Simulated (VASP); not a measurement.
# TiTe2 in VASP: a series of runs

The runs below take TiTe2 through relaxation of cell and atoms, single point, with PBEsol, LDA, HSE06.

Everything below comes from runs of VASP 6.6.1. Logs are shortened: lines on timing, memory, paths and dates and some standing lists are left out, and cuts for length are marked.

## Step 1: The cell of the first run

The cell holds a slab with vacuum, 3 atoms: a = 3.761 Å, b = 3.761 Å, c = 31.574 Å, α = 90.00°, β = 90.00°, γ = 120.00°.

## Step 2: Relaxation of cell and atoms, PBEsol

INCAR reads:

```
PREC = Accurate
ENCUT = 600
EDIFF = 1E-6
ISMEAR = -1
SIGMA = 0.02
LREAL = F
LASPH = T
NELM = 100
ALGO = Normal
ISIF = 3
LWAVE = F
LCHARG = F
LDIPOL = T
IDIPOL = 3
DIPOL = 0.5 0.5 0.285
GGA = PS
IBRION = 2
NSW = 80
EDIFFG = -0.005
```

KPOINTS reads:

```
regular mesh
0
Gamma
  12 12 1
```

POSCAR reads:

```
TiTe2
1.0
    3.7605737696      0.0000000000      0.0000000000
   -1.8802868848      3.2567524173      0.0000000000
    0.0000000000      0.0000000000     31.5739865632
Ti Te
1 2
Direct
    0.3333333333      0.6666666667      0.2850447783
    0.6666666667      0.3333333333      0.3414181212
    0.6666666667      0.3333333333      0.2286714354
```

Potentials or basis: VASP PAW PBE potentials, release 64 (Ti_sv, Te).

Launch:

```
cat potpaw_PBE.64/Ti_sv/POTCAR potpaw_PBE.64/Te/POTCAR > POTCAR
mpirun -np 1 vasp_std > vasp.out
```

OUTCAR:

```text
PREC = Accurate
   ENCUT = 600
   EDIFF = 1E-6
   ISMEAR = -1
   LREAL = F
   LASPH = T
   NELM = 100
   ISIF = 3
   GGA = PS
   IBRION = 2
   NSW = 80
   EDIFFG = -0.005

 ion  position               nearest neighbor table
   1  0.333  0.667  0.285-   3 2.81   2 2.81   3 2.81   2 2.81   3 2.81   2 2.81
   2  0.667  0.333  0.341-   1 2.81   1 2.81   1 2.81   3 3.56
   3  0.667  0.333  0.229-   1 2.81   1 2.81   1 2.81   2 3.56

  LATTYP: Found a hexagonal cell.
 ALAT       =     3.7605737696
 C/A-ratio  =     8.3960556281

  Lattice vectors:

 A1 = (   3.7605737696,   0.0000000000,   0.0000000000)
 A2 = (  -1.8802868848,   3.2567524173,   0.0000000000)
 A3 = (   0.0000000000,   0.0000000000,  31.5739865632)

Analysis of symmetry for initial positions (statically):
=====================================================================
 Subroutine PRICEL returns:
 Original cell was already a primitive cell.

 Routine SETGRP: Setting up the symmetry group for a
 hexagonal supercell.

 Subroutine GETGRP returns: Found 12 space group operations
 (whereof  6 operations were pure point group operations)
 out of a pool of 24 trial point group operations.

The static configuration has the point symmetry C_3v.
 The point group associated with its full space group is D_3h.

Analysis of symmetry for dynamics (positions and initial velocities):
=====================================================================
 Subroutine PRICEL returns:
 Original cell was already a primitive cell.

 Routine SETGRP: Setting up the symmetry group for a
 hexagonal supercell.

 Subroutine GETGRP returns: Found 12 space group operations
 (whereof  6 operations were pure point group operations)
 out of a pool of 24 trial point group operations.

The dynamic configuration has the point symmetry C_3v.
 The point group associated with its full space group is D_3h.

 Subroutine INISYM returns: Found 12 space group operations
 (whereof  6 operations are pure point group operations),
 and found     1 'primitive' translations

----------------------------------------------------------------------------------------

                                     Primitive cell

  volume of cell :     386.6948

  direct lattice vectors                    reciprocal lattice vectors
     3.760573770  0.000000000  0.000000000     0.265916868  0.153527176  0.000000000
    -1.880286885  3.256752417  0.000000000     0.000000000  0.307054351  0.000000000
     0.000000000  0.000000000 31.573986563     0.000000000  0.000000000  0.031671642

  length of vectors
     3.760573770  3.760573770 31.573986563     0.307054351  0.307054351  0.031671642

  position of ions in fractional coordinates (direct lattice)
     0.333333333  0.666666667  0.285044778
     0.666666667  0.333333333  0.341418121
     0.666666667  0.333333333  0.228671435

  ion indices of the primitive-cell ions
   primitive index   ion index
                 1           1
                 2           2
                 3           3

----------------------------------------------------------------------------------------

 KPOINTS: regular mesh

Automatic generation of k-mesh.
 Grid dimensions read from file:
 generate k-points for:   12   12    1

 Generating k-lattice:

  Cartesian coordinates                     Fractional coordinates (reciprocal lattice)
     0.022159739  0.012793931  0.000000000     0.083333333  0.000000000  0.000000000
     0.000000000  0.025587863  0.000000000     0.000000000  0.083333333  0.000000000
     0.000000000  0.000000000  0.031671642     0.000000000  0.000000000  1.000000000

  Length of vectors
     0.025587863  0.025587863  0.031671642

  Shift w.r.t. Gamma in fractional coordinates (k-lattice)
     0.000000000  0.000000000  0.000000000

 Subroutine IBZKPT returns following result:
 ===========================================

 Found     19 irreducible k-points:

 Following reciprocal coordinates:
            Coordinates               Weight
  0.000000  0.000000  0.000000      1.000000
  0.083333 -0.000000  0.000000      6.000000
  0.166667  0.000000  0.000000      6.000000
  0.250000  0.000000  0.000000      6.000000
  0.333333  0.000000  0.000000      6.000000
  0.416667 -0.000000  0.000000      6.000000
[... 11 lines left out ...]
  0.333333  0.250000  0.000000     12.000000
  0.333333  0.333333  0.000000      2.000000
   k-points           NKPTS =     19   k-points in BZ     NKDIM =     19   number of bands    NBANDS=     16
   number of dos      NEDOS =    301   number of ions     NIONS =      3
   total plane-waves  NPLWV = 226800
   dimension x,y,z NGX =    30 NGY =   30 NGZ =  252
   dimension x,y,z NGXF=    60 NGYF=   60 NGZF=  504
   ions per type =               1   2
   NGX,Y,Z   is equivalent  to a cutoff of  13.26, 13.26, 13.27 a.u.
   NGXF,Y,Z  is equivalent  to a cutoff of  26.52, 26.52, 26.54 a.u.
 SYSTEM =  unknown system
   PREC   = accura    normal or accurate (medium, high low for compatibility)
   ISTART =      0    job   : 0-new  1-cont  2-samecut
   ICHARG =      2    charge: 1-file 2-atom 10-const
   ISPIN  =      1    spin polarized calculation?
   LNONCOLLINEAR =      F non collinear calculations
   LSORBIT =      F    spin-orbit coupling
   LASPH  =      T    aspherical Exc in radial PAW
   ENCUT  =  600.0 eV  44.10 Ry    6.64 a.u.   7.51  7.51 63.06*2*pi/ulx,y,z
   NELM   =    100;   NELMIN=  2; NELMDL= -5     # of ELM steps
   EDIFF  = 0.1E-05   stopping-criterion for ELM
   LREAL  =      F    real-space projection
   EDIFFG = -.5E-02   stopping-criterion for IOM
   NSW    =     80    number of steps for IOM
   IBRION =      2    ionic relax: 0-MD 1-quasi-New 2-CG
   NFREE  =      1    steps in history (QN), initial steepest desc. (CG)
   ISIF   =      3    stress and relaxation
   ISYM   =      2    0-nonsym 1-usesym 2-fastsym
   POTIM  = 0.5000    time-step for ionic-motion
   TEBEG  =    0.0;   TEEND  =   0.0 temperature during run
   PSTRESS=    0.0 pullay stress
   NELECT =      24.0000    total number of electrons
   NUPDOWN=      -1.0000    fix difference up-down
   EMIN   =  10.00;   EMAX   =-10.00  energy-range for DOS
   EFERMI =   0.00;   METHOD = LEGACY
   ISMEAR =    -1;   SIGMA  =   0.02  broadening in eV -4-tet -1-fermi 0-gaus
   EFERMI_NEDOS =   21; number of points for ismear=-14 and -15
   IALGO  =     38    algorithm
   IMIX   =      4    mixing-type and parameters
     AMIX     =   0.40;   BMIX     =  1.00
     AMIX_MAG =   1.60;   BMIX_MAG =  1.00
  volume/ion in A,a.u.               =     128.90       869.85
  Fermi-wavevector in a.u.,A,eV,Ry     =   0.648170  1.224864  5.716145  0.420125
  Thomas-Fermi vector in A             =   1.716716
   LORBIT       =      0    0 simple, 1 ext, 2 COOP (PROOUT), +10 PAW based schemes
   GGA     = PS    functional components
   LHFCALC =     F    Hartree Fock is set to
   AEXX    =    0.0000 exact exchange contribution
   IVDW    =     0    specifies the selected vdW correction
   LEPSILON=     F    determine dielectric tensor
   LRPA    =     F    only Hartree local field effects (RPA)
 conjugate gradient relaxation of ions
 non-spin polarized calculation
  energy-cutoff  :      600.00
  volume of cell :      386.69
 maximum number of plane-waves:     12993
   NGX = 15   NGY = 15   NGZ =127

--------------------------------------- Ionic step        1  -------------------------------------------

 number of electron      24.0000003 magnetization

 dipolmoment           0.000000      0.000000      0.000005 electrons x Angstroem

 Free energy of the ion-electron system (eV)
  ---------------------------------------------------
  ext. energy  EPLUGINS =         0.00000000
  ---------------------------------------------------
  free energy    TOTEN  =       -17.01047773 eV

  energy without entropy =      -17.01022928  energy(sigma->0) =      -17.01035351

------------------------ aborting loop because EDIFF is reached ----------------------------------------

  FORCE on cell =-STRESS in cart. coord.  units (eV):
  Direction    XX          YY          ZZ          XY          YZ          ZX
  --------------------------------------------------------------------------------------
  -------------------------------------------------------------------------------------
  Total       -1.6317475     -1.6317475     -0.8301824      0.0000000     -0.0000000      0.0000000
  in kB       -6.7607561     -6.7607561     -3.4396625      0.0000000     -0.0000000      0.0000000
  external PRESSURE =      -5.6537249 kB  Pullay stress =       0.0000000 kB
[... 92 lines left out ...]
  FREE ENERGIE OF THE ION-ELECTRON SYSTEM (eV)
  ---------------------------------------------------
  free  energy   TOTEN  =       -17.0438085804 eV

  energy  without entropy=      -17.0428749602  energy(sigma->0) =      -17.04334177

[... ionic steps 4 to 7 ...]

--------------------------------------- Ionic step        8  -------------------------------------------

 number of electron      23.9999999 magnetization

------------------------ aborting loop because EDIFF is reached ----------------------------------------
[... 63 lines left out ...]
  FREE ENERGIE OF THE ION-ELECTRON SYSTEM (eV)
  ---------------------------------------------------
  free  energy   TOTEN  =       -17.0522251238 eV

  energy  without entropy=      -17.0501577202  energy(sigma->0) =      -17.05119142

 dipolmoment          -0.000000     -0.000000      0.000000 electrons x Angstroem

--------------------------------------- Ionic step       10  -------------------------------------------

 number of electron      23.9999999 magnetization

 dipolmoment           0.000000      0.000000     -0.000001 electrons x Angstroem

 Free energy of the ion-electron system (eV)
  ---------------------------------------------------
  ext. energy  EPLUGINS =         0.00000000
  ---------------------------------------------------
  free energy    TOTEN  =       -17.05222281 eV

  energy without entropy =      -17.05016428  energy(sigma->0) =      -17.05119355

 E-fermi :  -2.7145     XC(G=0):  -2.5041

 val. band max:       -2.7804508558   @ k =   0.0833  -0.0000   0.0000
 cond. band min:      -2.6941803068   @ k =   0.4167  -0.0000   0.0000
 fundamental gap:      0.0862705489
 Fermi energy:        -2.7145409937

 k-point     1 :       0.0000    0.0000    0.0000
  band No.  band energies     occupation
      1     -59.5134      2.00000
      2     -35.8996      2.00000
      3     -35.8996      2.00000
      4     -35.7925      2.00000
      5     -14.6850      2.00000
      6     -13.8022      2.00000
[... 340 lines left out ...]
      5     -12.8292      2.00000
      6     -12.3368      2.00000
[... 8 lines left out ...]
     15      -0.4082      0.00000
     16      -0.2962      0.00000

------------------------ aborting loop because EDIFF is reached ----------------------------------------

 vacuum level on the upper side and lower side of the slab       (xc-potential included)        -0.086        -0.086

  FORCE on cell =-STRESS in cart. coord.  units (eV):
  Direction    XX          YY          ZZ          XY          YZ          ZX
  --------------------------------------------------------------------------------------
  -------------------------------------------------------------------------------------
  Total       -0.0084995     -0.0084995     -0.0012302      0.0000000      0.0000000      0.0000000
  in kB       -0.0370314     -0.0370314     -0.0053597      0.0000000      0.0000000      0.0000000
  external PRESSURE =      -0.0264742 kB  Pullay stress =       0.0000000 kB
[... 18 lines left out ...]
  FREE ENERGIE OF THE ION-ELECTRON SYSTEM (eV)
  ---------------------------------------------------
  free  energy   TOTEN  =       -17.0522228093 eV

  energy  without entropy=      -17.0501642828  energy(sigma->0) =      -17.05119355

 reached required accuracy - stopping structural energy minimisation

 vacuum level on the upper side and lower side of the slab         2.456         2.456
```

Wall time 40 min (1 thread of Intel Xeon 8259CL, shared host); peak memory 0.66 GiB.

What came out:

| Item | Value |
| --- | --- |
| Free energy | -17.0522 eV |
| Relaxed cell | a = 3.662 Å, b = 3.662 Å, c = 31.661 Å, α = 90.00°, β = 90.00°, γ = 120.00° |
| Space group after relaxing (to 0.1 Å) | P-6m2 (No. 187) |
| Energy gained by relaxing | 13.9 meV/atom |
| Ionic steps | 10 |
| Band gap on the k mesh | zero (bands 12 and 13 overlap by 0.04 eV) |

Step by step:
```
step  energy change (eV)  largest force (eV/Å)  pressure (GPa)  volume (Å³)
   1              0.0000                0.2301           -0.57       386.69
   2             -0.0220                0.4724            0.41       361.77
   3             -0.0333                0.1982            0.03       370.63
   4             -0.0412                0.0485            0.00       368.56
   5             -0.0417                0.0052           -0.01       367.78
   6             -0.0417                0.0012           -0.01       367.84
   7             -0.0417                0.0084            0.00       367.47
   8             -0.0417                0.0053            0.00       367.59
   9             -0.0417                0.0038            0.00       367.63
  10             -0.0417                0.0014            0.00       367.74
```

Final structure:
```
CELL_PARAMETERS angstrom
3.66216 0.00000 0.00000
-1.83108 3.17152 0.00000
0.00000 0.00000 31.66140
ATOMIC_POSITIONS crystal
Ti 0.33333 0.66667 0.28504
Te 0.66667 0.33333 0.34152
Te 0.66667 0.33333 0.22857
```

Levels at points of the mesh, in eV from the Fermi level:
| k point | band 8 | band 9 | band 10 | band 11 | band 12 | band 13 | band 14 | band 15 | band 16 |
| --- | --- | --- | --- | --- | --- | --- | --- | --- | --- |
| (0.00, 0.00, 0.00) | -1.21 | -0.72 | -0.72 | 0.06 | 0.06 | 0.73 | 2.99 | 2.99 | 3.13 |
| (0.50, 0.00, 0.00) | -3.84 | -2.66 | -1.28 | -0.79 | -0.27 | 0.03 | 1.73 | 2.02 | 3.22 |

Caveat: the relaxation moved the vacuum too, so the length across it says nothing of the material; the PAW data sets were made with another functional, which shifts forces and pressure a little; spin-orbit coupling is left out, which moves the levels of the heavy elements.

## Step 3: Relaxation of cell and atoms, LDA

INCAR reads:

```
  ALGO = Normal
  DIPOL = 0.5 0.5 0.285
  EDIFF = 1E-7
  EDIFFG = -0.005
  ENCUT = 600
  IBRION = 2
  IDIPOL = 3
  ISIF = 3
  ISMEAR = -1
  LASPH = T
  LCHARG = F
  LDIPOL = T
  LREAL = F
  LWAVE = F
  NELM = 60
  NSW = 80
  PREC = Accurate
  SIGMA = 0.02
```

KPOINTS reads:

```
k-points
0
Gamma
  12 12 1
```

POSCAR is that of step 2.

Potentials or basis: VASP PAW LDA potentials, release 64 (Ti_sv, Te).

Launch:

```
cat potpaw_LDA.64/Ti_sv/POTCAR potpaw_LDA.64/Te/POTCAR > POTCAR
mpirun -np 1 vasp_std > vasp.out
```

Run time: 50 min. Hardware: 1 thread of Intel Xeon 8259CL, shared host; peak memory 0.52 GiB.

The run converged. Its results:

```yaml
Free_energy: -17.7339 eV
Relaxed_cell: a = 3.612 Å, b = 3.612 Å, c = 31.606 Å, α = 90.00°, β = 90.00°, γ = 120.00°
Space_group_after_relaxing_to_0.1_Å: P-6m2 (No. 187)
Energy_gained_by_relaxing: 32.5 meV/atom
Ionic_steps: 9
Band_gap_on_the_k_mesh: zero (bands 12 and 13 overlap by 0.12 eV)
```

Forces on the atoms (eV/Å):
```
Ti   0.000  0.000  0.000
Te   0.000  0.000  0.002
Te   0.000  0.000 -0.002
```

Step by step:
| step | energy change (eV) | largest force (eV/Å) | pressure (GPa) | volume (Å³) |
| --- | --- | --- | --- | --- |
| 1 | 0.0000 | 0.4533 | -0.91 | 386.69 |
| 2 | -0.0386 | 0.8447 | 0.81 | 346.98 |
| 3 | -0.0808 | 0.2534 | 0.00 | 362.81 |
| 4 | -0.0956 | 0.0731 | -0.01 | 359.63 |
| 5 | -0.0974 | 0.0026 | -0.02 | 358.15 |
| 6 | -0.0975 | 0.0119 | -0.02 | 357.80 |
| 7 | -0.0975 | 0.0162 | -0.02 | 357.70 |
| 8 | -0.0975 | 0.0182 | 0.02 | 356.66 |
| 9 | -0.0976 | 0.0022 | 0.00 | 357.14 |

Final structure:
```
CELL_PARAMETERS angstrom
3.61221 0.00000 0.00000
-1.80611 3.12827 0.00000
0.00000 0.00000 31.60576
ATOMIC_POSITIONS crystal
Ti 0.33333 0.66667 0.28504
Te 0.66667 0.33333 0.34149
Te 0.66667 0.33333 0.22860
```

Levels at points of the mesh, in eV from the Fermi level:
| k point | band 8 | band 9 | band 10 | band 11 | band 12 | band 13 | band 14 | band 15 | band 16 |
| --- | --- | --- | --- | --- | --- | --- | --- | --- | --- |
| (0.00, 0.00, 0.00) | -1.31 | -0.68 | -0.68 | 0.11 | 0.11 | 0.65 | 3.13 | 3.13 | 3.28 |
| (0.50, 0.00, 0.00) | -3.97 | -2.66 | -1.28 | -0.83 | -0.19 | 0.00 | 1.81 | 2.08 | 3.32 |

Caveat: the relaxation moved the vacuum too, so the length across it says nothing of the material; spin-orbit coupling is left out, which moves the levels of the heavy elements.

## Step 4: Single point, HSE06

POSCAR reads:

```
TiTe2
1.0
    3.7568137141      0.0000000000      0.0000000000
   -1.8784068570      3.2534961137      0.0000000000
    0.0000000000      0.0000000000     31.5739865632
Ti Te
1 2
Direct
    0.3333333333      0.6666666667      0.2850447783
    0.6666666667      0.3333333333      0.3403007084
    0.6666666667      0.3333333333      0.2297888482
```

INCAR.step1 reads:

```
SYSTEM = TiTe2
ALGO = Normal ; DIPOL = 0.5 0.5 0.285
EDIFF = 1E-5 ; ENCUT = 520
GGA = PE ; IDIPOL = 3
ISIF = 2 ; ISMEAR = -1
LASPH = .True. ; LCHARG = .False.
LDIPOL = .True. ; LREAL = .False.
LWAVE = .True. ; NBANDS = 19
NELM = 80 ; PREC = Accurate
SIGMA = 0.02
```

INCAR.step2 reads:

```
SYSTEM = TiTe2
ALGO = Normal ; DIPOL = 0.5 0.5 0.285
EDIFF = 1E-7 ; ENCUT = 520
GGA = PE ; HFSCREEN = 0.2079
IDIPOL = 3 ; ISIF = 2
ISMEAR = -1 ; ISTART = 1
LASPH = .True. ; LCHARG = .False.
LDIPOL = .True. ; LHFCALC = .True.
LREAL = .False. ; LWAVE = .False.
NBANDS = 19 ; NELM = 80
PREC = Accurate ; PRECFOCK = Normal
SIGMA = 0.02
```

KPOINTS reads:

```
k-points
0
Gamma
  6 6 1
  0 0 0
```

Potentials or basis: VASP PAW PBE potentials, release 64 (Ti_sv, Te).

Launch:

```
cat potpaw_PBE.64/Ti_sv/POTCAR potpaw_PBE.64/Te/POTCAR > POTCAR
cp INCAR.step1 INCAR
mpirun -np 1 vasp_std > vasp.out
cp INCAR.step2 INCAR
mpirun -np 1 vasp_std > vasp.out
```

Run time: 1.9 h. Hardware: 1 thread of Oxide Virtual Turin-like, shared host; peak memory 0.64 GiB.

Results (log left out):

- Free energy: -19.6233 eV
- Largest force: 0.018 eV/Å
- Band gap on the k mesh: 1.08 eV (least direct gap 1.42 eV)

Forces on the atoms (eV/Å):
```
Ti   0.000  0.000  0.000
Te   0.000  0.000 -0.018
Te   0.000  0.000  0.018
```

Levels at points of the mesh, in eV from the valence-band top:
```csv
k point,band 10,band 11,band 12,band 13,band 14,band 15
"(0.00, 0.00, 0.00)",-0.64,0.00,0.00,2.17,3.63,3.63
"(0.50, 0.00, 0.00)",-1.39,-0.52,-0.34,1.08,2.81,3.31
```

Caveat: the PAW data sets were made with another functional, which shifts forces and pressure a little; spin-orbit coupling is left out, which moves the levels of the heavy elements.

## Step 5: The runs side by side

| task | level | potentials or basis | cell | k mesh | cutoff (eV) | grid for exact exchange (PRECFOCK) | share of exact exchange | screening parameter | gap on the mesh (eV) | relaxed volume (Å³/atom) |
| --- | --- | --- | --- | --- | --- | --- | --- | --- | --- | --- |
| relaxation of cell and atoms | PBEsol | VASP PAW PBE potentials, release 64 (Ti_sv, Te) | relaxed from a = 3.761, b = 3.761, c = 31.574 Å, angles 90.0, 90.0, 120.0°, 3 atoms, atomic positions A | 12 × 12 × 1 | 600 | - | - | - | none | 122.58 |
| relaxation of cell and atoms | LDA | VASP PAW LDA potentials, release 64 (Ti_sv, Te) | relaxed from a = 3.761, b = 3.761, c = 31.574 Å, angles 90.0, 90.0, 120.0°, 3 atoms, atomic positions A | 12 × 12 × 1 | 600 | - | - | - | none | 119.05 |
| single point | HSE06 | VASP PAW PBE potentials, release 64 (Ti_sv, Te) | a = 3.757, b = 3.757, c = 31.574 Å, angles 90.0, 90.0, 120.0°, 3 atoms, atomic positions B | 6 × 6 × 1 | 520 | Normal | 0.25 | 0.2079 1/Å | 1.08 | - |

Alike in all rows: no spin polarisation; smearing fermi-dirac 0.02 eV.

Caveats: spin-orbit coupling is left out, which moves the levels of the heavy elements; the relaxation moved the vacuum too, so the length across it says nothing of the material (at least some runs); the PAW data sets were made with another functional, which shifts forces and pressure a little (at least some runs).

Absolute energies hang on the potentials; compare differences alone.

The gap in the log of VASP goes by the Fermi energy; the results here count the filled bands.